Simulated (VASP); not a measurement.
**SiP: single point with PBE**

The system is SiP.

```
Si P
1.0
     6.22328   -0.01067   -0.07155
    -0.01067    5.91635   -0.11527
    -0.07155   -0.11527    5.85397
Si P
8 8
Cartesian
  4.5618 1.3755 2.7848
  0.7551 1.9623 3.7110
  1.6594 4.7150 -0.5178
  2.2852 4.0397 2.0928
  4.5794 -0.2713 4.6178
  0.3770 3.0777 6.5411
  5.3369 4.4545 1.9845
  0.7291 -0.3457 3.3140
  5.8098 3.7094 4.4190
  4.2149 2.0526 4.8879
  -0.4003 0.4741 1.1983
  3.5569 5.7166 1.0329
  3.1392 3.6745 4.1442
  2.4029 0.5109 4.4974
  1.5232 1.6470 1.5305
  3.8626 2.9449 1.2081
```

- Program: VASP 6.6.1
- Task: single point
- Functional: PBE
- Potentials or basis: VASP PAW PBE potentials, release 64 (Si, P)
- Cutoff: 400 eV
- k mesh: 1 × 1 × 1, shifted
- Occupations: fermi-dirac, width 0.1146 eV
- Spin: no spin polarisation

```
Pressure      : 26.9 GPa
Largest force : 2.235 eV/Å
```

Forces on the atoms (eV/Å):
```
Si  -0.269 -0.309 -1.483
Si   0.612 -0.281 -0.463
Si   0.085  0.928  0.852
Si  -1.139  1.083 -0.404
Si  -0.597 -0.714  1.000
Si  -1.166  1.217  0.081
Si  -1.206 -0.766 -0.298
Si   0.321 -0.068 -0.151
P    0.518 -0.293  0.143
P    0.133  0.198  1.297
P    0.323  0.613 -1.192
P    0.097 -0.402 -0.065
P   -0.074  0.049 -0.826
P    0.636  1.610  0.909
P    1.568 -1.380  0.795
P    0.156 -1.486 -0.195
```

Stress tensor (GPa, compression positive):
```
25.43 14.59 14.88
14.59 28.34 12.44
14.88 12.44 26.94
```

Levels at points of the mesh, in eV from the Fermi level:
```tsv
k point	band 33	band 34	band 35	band 36	band 37	band 38	band 39	band 40
(0.25, 0.25, 0.25)	-1.64	-1.34	-0.67	-0.21	0.21	0.83	1.10	1.35
```

Wall time 19 s on 1 thread of Intel(R) Xeon(R) Processor (Emerald Rapids) (shared host), peak memory 0.23 GiB.

Caveat: the k points lie up to 1.07 Å⁻¹ apart, too coarse for converged energies, forces and pressures; the atoms stand as in a frame of molecular dynamics.
